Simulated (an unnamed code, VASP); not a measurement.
## Two plane-wave programs on TaC

```xyz
2
Lattice="0.0000 2.2381 2.2381 2.2381 0.0000 2.2381 2.2381 2.2381 0.0000" Properties=species:S:1:pos:R:3 pbc="T T T"
Ta    0.0000    0.0000    0.0000
C     2.2381    2.2381    2.2381
```

Alike in both runs: functional PBE; k mesh 17 × 17 × 17; occupations fermi-dirac, width 0.15 eV; no spin polarisation.

The unnamed code relaxed the structure, and its values are those at the end. VASP's run is a single point on that final structure, the one shown.

|  | VASP | unnamed code |
| --- | --- | --- |
| version | VASP 6.6.1 | unnamed code |
| potentials or method | VASP PAW PBE potentials, release 64 (Ta_pv, C), cutoff 600 eV | plane waves, PAW |
| valence electrons in the cell | 15 | 17 |

The unnamed code gave:

| Quantity | Value |
| --- | --- |
| pressure (GPa) | 0.0 |

Q: Estimate VASP's values.

A: Pressure (GPa): 0.6.

The functional is the same, so the differences come from potentials, cutoffs and numerics. VASP's potentials hold 15 valence electrons a cell and the unnamed code's 17, so a difference there can come from the potentials and not from the codes.

Spin-orbit coupling is off throughout.
